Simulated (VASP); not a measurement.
# Ag (I4/mmm) in VASP: further runs, part 2 of 2

VASP 6.6.1. The steps go on from the part before.

**4. Single point, PBE (strain +0.015 along x and y, -0.015 along z)**

INCAR reads:

```
SYSTEM = Ag
  PREC = Accurate
  ENCUT = 520
  EDIFF = 1E-7
  ISMEAR = 0
  SIGMA = 0.15
  LREAL = .FALSE.
  LASPH = .TRUE.
  NELM = 60
  ALGO = Normal
  ISIF = 2
  LWAVE = .FALSE.
  LCHARG = .FALSE.
  GGA = PE
  NBANDS = 12
```

KPOINTS reads:

```
Automatic mesh
0
G
  20 20 20
  0 0 0
```

POSCAR reads:

```
Ag
1.0
    0.0000000000      2.0737465000      2.0124535000
    2.0737465000      0.0000000000      2.0124535000
    2.0737465000      2.0737465000      0.0000000000
Ag
1
Direct
    0.0000000000      0.0000000000      0.0000000000
```

Potentials or basis: VASP PAW PBE potentials, release 64 (Ag).

Command:

```
$ cat potpaw_PBE.64/Ag/POTCAR > POTCAR
$ mpirun -np 1 vasp_std > vasp.out
```

OUTCAR:

```text
SYSTEM = Ag
   PREC = Accurate
   ENCUT = 520
   EDIFF = 1E-7
   ISMEAR = 0
   LREAL = .FALSE.
   LASPH = .TRUE.
   NELM = 60
   ISIF = 2
   GGA = PE

 ion  position               nearest neighbor table
   1  0.000  0.000  0.000-

  LATTYP: Found a body centered tetragonal cell.
 ALAT       =     2.9327204252
 C/A-ratio  =     1.3724141467

  Lattice vectors:

 A1 = (   0.0000000000,  -2.0737465000,  -2.0124535000)
 A2 = (   0.0000000000,   2.0737465000,  -2.0124535000)
 A3 = (   2.0737465000,   0.0000000000,   2.0124535000)

Analysis of symmetry for initial positions (statically):
=====================================================================
 Subroutine PRICEL returns:
 Original cell was already a primitive cell.

 Routine SETGRP: Setting up the symmetry group for a
 body centered tetragonal supercell.

 Subroutine GETGRP returns: Found 16 space group operations
 (whereof 16 operations were pure point group operations)
 out of a pool of 16 trial point group operations.

The static configuration has the point symmetry D_4h.

Analysis of symmetry for dynamics (positions and initial velocities):
=====================================================================
 Subroutine PRICEL returns:
 Original cell was already a primitive cell.

 Routine SETGRP: Setting up the symmetry group for a
 body centered tetragonal supercell.

 Subroutine GETGRP returns: Found 16 space group operations
 (whereof 16 operations were pure point group operations)
 out of a pool of 16 trial point group operations.

The dynamic configuration has the point symmetry D_4h.

 Subroutine INISYM returns: Found 16 space group operations
 (whereof 16 operations are pure point group operations),
 and found     1 'primitive' translations

----------------------------------------------------------------------------------------

                                     Primitive cell

  volume of cell :      17.3088

  direct lattice vectors                    reciprocal lattice vectors
     0.000000000  2.073746500  2.012453500    -0.241109509  0.241109509  0.248452946
     2.073746500  0.000000000  2.012453500     0.241109509 -0.241109509  0.248452946
     2.073746500  2.073746500  0.000000000     0.241109509  0.241109509 -0.248452946

  length of vectors
     2.889704766  2.889704766  2.932720425     0.421896263  0.421896263  0.421896263

  position of ions in fractional coordinates (direct lattice)
     0.000000000  0.000000000  0.000000000

  ion indices of the primitive-cell ions
   primitive index   ion index
                 1           1

----------------------------------------------------------------------------------------

 KPOINTS: Automatic mesh

Automatic generation of k-mesh.
 Grid dimensions read from file:
 generate k-points for:   20   20   20

 Generating k-lattice:

  Cartesian coordinates                     Fractional coordinates (reciprocal lattice)
    -0.012055475  0.012055475  0.012422647     0.050000000  0.000000000  0.000000000
     0.012055475 -0.012055475  0.012422647     0.000000000  0.050000000  0.000000000
     0.012055475  0.012055475 -0.012422647     0.000000000  0.000000000  0.050000000

  Length of vectors
     0.021094813  0.021094813  0.021094813

  Shift w.r.t. Gamma in fractional coordinates (k-lattice)
     0.000000000  0.000000000  0.000000000

 Subroutine IBZKPT returns following result:
 ===========================================

 Found    641 irreducible k-points:

 Following reciprocal coordinates:
            Coordinates               Weight
  0.000000  0.000000  0.000000      1.000000
  0.050000 -0.000000  0.000000      8.000000
  0.100000  0.000000  0.000000      8.000000
  0.150000 -0.000000  0.000000      8.000000
  0.200000  0.000000  0.000000      8.000000
  0.250000  0.000000  0.000000      8.000000
[... 16 lines left out ...]
 -0.400000  0.050000  0.000000      8.000000
 -0.350000  0.050000  0.000000      8.000000
 [... further k-points ...]
   k-points           NKPTS =    641   k-points in BZ     NKDIM =    641   number of bands    NBANDS=     12
   number of dos      NEDOS =    301   number of ions     NIONS =      1
   total plane-waves  NPLWV =  13824
   dimension x,y,z NGX =    24 NGY =   24 NGZ =   24
   dimension x,y,z NGXF=    48 NGYF=   48 NGZF=   48
   ions per type =               1
   NGX,Y,Z   is equivalent  to a cutoff of  13.81, 13.81, 13.60 a.u.
   NGXF,Y,Z  is equivalent  to a cutoff of  27.61, 27.61, 27.21 a.u.
 SYSTEM =  Ag
   PREC   = accura    normal or accurate (medium, high low for compatibility)
   ISTART =      0    job   : 0-new  1-cont  2-samecut
   ICHARG =      2    charge: 1-file 2-atom 10-const
   ISPIN  =      1    spin polarized calculation?
   LNONCOLLINEAR =      F non collinear calculations
   LSORBIT =      F    spin-orbit coupling
   LASPH  =      T    aspherical Exc in radial PAW
   ENCUT  =  520.0 eV  38.22 Ry    6.18 a.u.   5.37  5.37  5.45*2*pi/ulx,y,z
   NELM   =     60;   NELMIN=  2; NELMDL= -5     # of ELM steps
   EDIFF  = 0.1E-06   stopping-criterion for ELM
   LREAL  =      F    real-space projection
   EDIFFG = 0.1E-05   stopping-criterion for IOM
   NSW    =      0    number of steps for IOM
   IBRION =     -1    ionic relax: 0-MD 1-quasi-New 2-CG
   NFREE  =      0    steps in history (QN), initial steepest desc. (CG)
   ISIF   =      2    stress and relaxation
   ISYM   =      2    0-nonsym 1-usesym 2-fastsym
   POTIM  = 0.5000    time-step for ionic-motion
   TEBEG  =    0.0;   TEEND  =   0.0 temperature during run
   PSTRESS=    0.0 pullay stress
   NELECT =      11.0000    total number of electrons
   NUPDOWN=      -1.0000    fix difference up-down
   EMIN   =  10.00;   EMAX   =-10.00  energy-range for DOS
   EFERMI =   0.00;   METHOD = LEGACY
   ISMEAR =     0;   SIGMA  =   0.15  broadening in eV -4-tet -1-fermi 0-gaus
   EFERMI_NEDOS =   21; number of points for ismear=-14 and -15
   IALGO  =     38    algorithm
   IMIX   =      4    mixing-type and parameters
     AMIX     =   0.40;   BMIX     =  1.00
     AMIX_MAG =   1.60;   BMIX_MAG =  1.00
  volume/ion in A,a.u.               =      17.31       116.81
  Fermi-wavevector in a.u.,A,eV,Ry     =   1.407505  2.659799 26.954105  1.981071
  Thomas-Fermi vector in A             =   2.529758
   LORBIT       =      0    0 simple, 1 ext, 2 COOP (PROOUT), +10 PAW based schemes
   GGA     = PE    functional components
   LHFCALC =     F    Hartree Fock is set to
   AEXX    =    0.0000 exact exchange contribution
   IVDW    =     0    specifies the selected vdW correction
   LEPSILON=     F    determine dielectric tensor
   LRPA    =     F    only Hartree local field effects (RPA)
 non-spin polarized calculation
 Gauss-broadening in eV      SIGMA  =   0.15
  energy-cutoff  :      520.00
  volume of cell :       17.31
 maximum number of plane-waves:       487
 NGX is ok and might be reduce to    24

 number of electron      10.9999998 magnetization

 Free energy of the ion-electron system (eV)
  ---------------------------------------------------
  ext. energy  EPLUGINS =         0.00000000
  ---------------------------------------------------
  free energy    TOTEN  =        -2.71559312 eV

  energy without entropy =       -2.71341677  energy(sigma->0) =       -2.71450495

 E-fermi :   8.2359     XC(G=0): -12.1200

 val. band max:        8.2230227250   @ k =   0.5000   0.2500   0.1000
 cond. band min:       8.2397190585   @ k =   0.4500  -0.0000   0.3500
 fundamental gap:      0.0166963336
 Fermi energy:         8.2359340385

 k-point     1 :       0.0000    0.0000    0.0000
  band No.  band energies     occupation
      1       0.5652      2.00000
      2       3.4135      2.00000
      3       3.4135      2.00000
      4       3.5914      2.00000
      5       4.3814      2.00000
      6       4.5672      2.00000
      7      24.2278      0.00000
      8      27.5770      0.00000
      9      27.5770      0.00000
     10      27.9642      0.00000
     11      32.4722      0.00000
     12      33.2933      0.00000
[... 331 lines left out ...]
 k-point    24 :      -0.3500    0.0500    0.0000
  band No.  band energies     occupation
      1       2.0593      2.00000
      2       3.4809      2.00000
      3       3.6060      2.00000
      4       4.7885      2.00000
      5       4.9261      2.00000
      6       5.9042      2.00000
      7      15.0035      0.00000
      8      23.8689      0.00000
      9      25.7560      0.00000
     10      26.8836      0.00000
     11      30.4305      0.00000
     12      31.0525      0.00000

 [... further k-points ...]

------------------------ aborting loop because EDIFF is reached ----------------------------------------

  FORCE on cell =-STRESS in cart. coord.  units (eV):
  Direction    XX          YY          ZZ          XY          YZ          ZX
  --------------------------------------------------------------------------------------
  -------------------------------------------------------------------------------------
  Total        0.2744700      0.2744700      0.3863342      0.0000000      0.0000000      0.0000000
  in kB       25.4061209     25.4061209     35.7607435      0.0000000      0.0000000      0.0000000
  external PRESSURE =      28.8576617 kB  Pullay stress =       0.0000000 kB

 VOLUME and BASIS-vectors are now :
 -----------------------------------------------------------------------------
  energy-cutoff  :      520.00
  volume of cell :       17.31
      direct lattice vectors                 reciprocal lattice vectors
     0.000000000  2.073746500  2.012453500    -0.241109509  0.241109509  0.248452946
     2.073746500  0.000000000  2.012453500     0.241109509 -0.241109509  0.248452946
     2.073746500  2.073746500  0.000000000     0.241109509  0.241109509 -0.248452946

 POSITION                                       TOTAL-FORCE (eV/Angst)
 -----------------------------------------------------------------------------------
      0.00000      0.00000      0.00000        -0.000000      0.000000     -0.000000
 -----------------------------------------------------------------------------------
    total drift:                               -0.000000      0.000000      0.000000

  FREE ENERGIE OF THE ION-ELECTRON SYSTEM (eV)
  ---------------------------------------------------
  free  energy   TOTEN  =        -2.7155931236 eV

  energy  without entropy=       -2.7134167716  energy(sigma->0) =       -2.71450495
```

OSZICAR:

```text
N       E                     dE             d eps       ncg     rms          rms(c)
DAV:   1     0.523844220913E+02    0.52384E+02   -0.54973E+03 15528   0.827E+02
DAV:   2    -0.212969251801E+01   -0.54514E+02   -0.51415E+02 17928   0.193E+02
DAV:   3    -0.296348852223E+01   -0.83380E+00   -0.83326E+00 18020   0.254E+01
DAV:   4    -0.296606695142E+01   -0.25784E-02   -0.25783E-02 17908   0.148E+00
DAV:   5    -0.296608743784E+01   -0.20486E-04   -0.20486E-04 18144   0.119E-01    0.503E+00
DAV:   6    -0.272608575474E+01    0.24000E+00   -0.94834E-01 16740   0.871E+00    0.327E+00
DAV:   7    -0.271837112685E+01    0.77146E-02   -0.94121E-03 17892   0.919E-01    0.185E+00
DAV:   8    -0.271558130826E+01    0.27898E-02   -0.70053E-04 17332   0.198E-01    0.880E-02
DAV:   9    -0.271558819264E+01   -0.68844E-05   -0.95106E-06 18032   0.236E-02    0.258E-02
DAV:  10    -0.271559362199E+01   -0.54294E-05   -0.42759E-06 17464   0.195E-02    0.537E-03
DAV:  11    -0.271559318224E+01    0.43976E-06   -0.96865E-08 16012   0.261E-03    0.707E-04
DAV:  12    -0.271559312361E+01    0.58629E-07   -0.63785E-09  9368   0.668E-04
   1 F= -.27155931E+01 E0= -.27145049E+01  d E =-.217635E-02
```

Wall time 36 s (1 thread of Intel Xeon 6975P-C (Granite Rapids), shared host); peak memory 0.24 GiB.

Results:

```yaml
Free_energy: -2.7156 eV
Pressure: 2.9 GPa
Band_gap_on_the_k_mesh: zero (an odd number of electrons rules out a gap without spin polarisation)
```

Stress tensor (GPa, compression positive):
```
2.54 0.00 0.00
0.00 2.54 0.00
0.00 0.00 3.58
```

Levels at points of the mesh, in eV from the Fermi level:
| k point | band 3 | band 4 | band 5 | band 6 | band 7 | band 8 | band 9 | band 10 |
| --- | --- | --- | --- | --- | --- | --- | --- | --- |
| (0.00, 0.00, 0.00) | -4.82 | -4.64 | -3.85 | -3.67 | 15.99 | 19.34 | 19.34 | 19.73 |
| (0.50, 0.00, 0.00) | -4.70 | -3.03 | -2.94 | -0.37 | 3.51 | 15.15 | 17.36 | 18.12 |
| (0.50, 0.50, 0.00) | -3.02 | -2.77 | -2.77 | 1.96 | 7.11 | 10.22 | 10.22 | 16.66 |
| (0.50, 0.00, 0.50) | -3.02 | -2.85 | -2.72 | 1.44 | 6.37 | 10.74 | 10.78 | 17.16 |

Caveat: the cell differs from its parent crystal (strain +0.015 along x and y, -0.015 along z).

**5. Single point, PBE (strain +0.000 along x and y, +0.030 along z)**

INCAR reads:

```
ALGO = Normal
EDIFF = 1E-6
ENCUT = 520
GGA = PE
ISIF = 2
ISMEAR = 0
LASPH = T
LCHARG = F
LREAL = F
LWAVE = F
NBANDS = 12
NELM = 100
PREC = Accurate
SIGMA = 0.15
```

KPOINTS reads:

```
k-points
0
Gamma
  20 20 20
```

POSCAR reads:

```
Ag
1.0
    0.0000000000      2.0431000000      2.1043930000
    2.0431000000      0.0000000000      2.1043930000
    2.0431000000      2.0431000000      0.0000000000
Ag
1
Direct
    0.0000000000      0.0000000000      0.0000000000
```

Command:

```
$ cat potpaw_PBE.64/Ag/POTCAR > POTCAR
$ mpirun -np 1 vasp_std > vasp.out
```

It took 36 s on 1 thread of Intel Xeon 6975P-C (Granite Rapids), shared host; peak memory 0.25 GiB.

The run converged. Its results:

```yaml
Free_energy: -2.7190 eV
Pressure: 1.3 GPa
Band_gap_on_the_k_mesh: zero (an odd number of electrons rules out a gap without spin polarisation)
```

Stress tensor (GPa, compression positive):
```
1.75 0.00 0.00
0.00 1.75 0.00
0.00 0.00 0.54
```

Levels at points of the mesh, in eV from the Fermi level:
| k point | band 4 | band 5 | band 6 | band 7 | band 8 | band 9 |
| --- | --- | --- | --- | --- | --- | --- |
| (0.00, 0.00, 0.00) | -4.65 | -3.83 | -3.64 | 15.96 | 19.11 | 19.46 |
| (0.50, 0.00, 0.00) | -3.02 | -2.94 | -0.33 | 3.43 | 15.10 | 17.29 |
| (0.50, 0.50, 0.00) | -2.79 | -2.79 | 1.30 | 6.03 | 10.85 | 10.85 |
| (0.50, 0.00, 0.50) | -2.85 | -2.71 | 1.79 | 6.74 | 10.32 | 10.35 |

Caveat: the cell differs from its parent crystal (strain +0.000 along x and y, +0.030 along z).

**6. Single point, PBE (strain +0.015 along x and y, +0.000 along z)**

INCAR reads:

```
PREC     = Accurate       # precision mode
ENCUT    = 520            # plane-wave cutoff, eV
EDIFF    = 1E-6           # SCF threshold, eV
ISMEAR   = 0              # smearing method
SIGMA    = 0.15           # smearing width, eV
LREAL    = False          # projectors in reciprocal space
LASPH    = True           # aspherical terms in the spheres
NELM     = 80             # most SCF steps
ALGO     = Fast           # electronic algorithm
ISIF     = 2              # what is computed and relaxed
LWAVE    = False          # write WAVECAR
LCHARG   = False          # write CHGCAR
GGA      = PE             # functional
NBANDS   = 12             # bands
```

KPOINTS reads:

```
Automatic mesh
0
Gamma
  20 20 20
```

POSCAR reads:

```
Ag
1.0
    0.0000000000      2.0737465000      2.0431000000
    2.0737465000      0.0000000000      2.0431000000
    2.0737465000      2.0737465000      0.0000000000
Ag
1
Direct
    0.0000000000      0.0000000000      0.0000000000
```

Potentials or basis: VASP PAW PBE potentials, release 64 (Ag).

Command:

```
$ cat potpaw_PBE.64/Ag/POTCAR > POTCAR
$ mpirun -np 1 vasp_std > vasp.out
```

Wall time 40 s (1 thread of Intel Xeon 6975P-C (Granite Rapids), shared host); peak memory 0.25 GiB.

Results (log left out):

```yaml
Free_energy: -2.7200 eV
Pressure: 1.4 GPa
Band_gap_on_the_k_mesh: zero (an odd number of electrons rules out a gap without spin polarisation)
```

Stress tensor (GPa, compression positive):
```
1.20 0.00 0.00
0.00 1.20 0.00
0.00 0.00 1.70
```

Levels at points of the mesh, in eV from the Fermi level:
```tsv
k point	band 3	band 4	band 5	band 6	band 7	band 8	band 9	band 10
(0.00, 0.00, 0.00)	-4.74	-4.65	-3.77	-3.68	15.95	19.29	19.29	19.47
(0.50, 0.00, 0.00)	-4.69	-2.99	-2.95	-0.32	3.43	15.16	17.38	17.75
(0.50, 0.50, 0.00)	-3.01	-2.77	-2.77	1.79	6.74	10.33	10.33	16.65
(0.50, 0.00, 0.50)	-3.00	-2.81	-2.75	1.54	6.38	10.59	10.60	16.90
```

Caveat: the cell differs from its parent crystal (strain +0.015 along x and y, +0.000 along z).

**7. Summary**

| cell | gap on the mesh (eV) | pressure (GPa) |
| --- | --- | --- |
| a = 2.912, b = 2.912, c = 2.846 Å, angles 60.7, 60.7, 58.5°, 1 atom | none | 4.7 |
| a = 2.911, b = 2.911, c = 2.889 Å, angles 60.2, 60.2, 59.5°, 1 atom | none | 2.8 |
| a = 2.890, b = 2.890, c = 2.933 Å, angles 59.5, 59.5, 61.0°, 1 atom | none | 2.9 |
| a = 2.933, b = 2.933, c = 2.889 Å, angles 60.5, 60.5, 59.0°, 1 atom | none | 1.3 |
| a = 2.911, b = 2.911, c = 2.933 Å, angles 59.8, 59.8, 60.5°, 1 atom | none | 1.4 |

Alike in all rows: task single point; level PBE; potentials or basis VASP PAW PBE potentials, release 64 (Ag); no spin polarisation; k mesh 20 × 20 × 20; cutoff (eV) 520; smearing gaussian 0.15 eV.

Caveats: the cell stands under pressure (at least some runs).

Total energies depend on the potentials used, so only differences within one code and one set of settings carry meaning.

The gap in the log of VASP goes by the Fermi energy; the results here count the filled bands.